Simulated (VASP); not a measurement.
A run of VASP 6.6.1 is set up as follows.

The input INCAR:

```
SYSTEM = NbN
PREC     = Accurate       ! precision mode
ENCUT    = 600            ! plane-wave cutoff, eV
EDIFF    = 1E-6           ! SCF threshold, eV
ISMEAR   = -1             ! smearing method
SIGMA    = 0.02           ! smearing width, eV
LREAL    = .False.        ! projectors in reciprocal space
LASPH    = .True.         ! aspherical terms in the spheres
NELM     = 200            ! most SCF steps
ALGO     = Normal         ! electronic algorithm
ISIF     = 2              ! what is computed and relaxed
LWAVE    = .False.        ! write WAVECAR
LCHARG   = .False.        ! write CHGCAR
ISPIN    = 2              ! spin polarisation
MAGMOM   = 1.04 0         ! initial moments
LORBIT   = 11             ! projections on sites
NUPDOWN  = 1.04           ! fixed moment
LMAXMIX  = 4              ! l up to which the mixer works
GGA      = PE             ! functional
NBANDS   = 20             ! bands
GGA_COMPAT= .False.
```

Contents of KPOINTS:

```
Automatic mesh
0
Gamma
  7 7 7
  0 0 0
```

The input POSCAR:

```
NbN
1.0
    0.0000000000      2.1910000000      2.1910000000
    2.1910000000      0.0000000000      2.1910000000
    2.1910000000      2.1910000000      0.0000000000
Nb N
1 1
Direct
    0.5000000000      0.5000000000      0.5000000000
    0.0000000000      0.0000000000      0.0000000000
```

Potentials or basis: VASP PAW PBE potentials, release 64 (Nb_sv, N).

Launch:

```bash
$ cat potpaw_PBE.64/Nb_sv/POTCAR potpaw_PBE.64/N/POTCAR > POTCAR
$ mpirun -np 1 vasp_std > vasp.out
```

Problem. What does it give for the pressure?

Solution. 14.7 GPa.

Caveat: the cell stands under pressure; the total moment is fixed, so each spin has its own Fermi level and the state may be an excited one.

The PBE single point behind this (2 atoms in its input) took 19 s of wall time on one MPI rank of Intel Xeon Platinum 8488C (Sapphire Rapids). The host was shared with other jobs, which can slow a run.
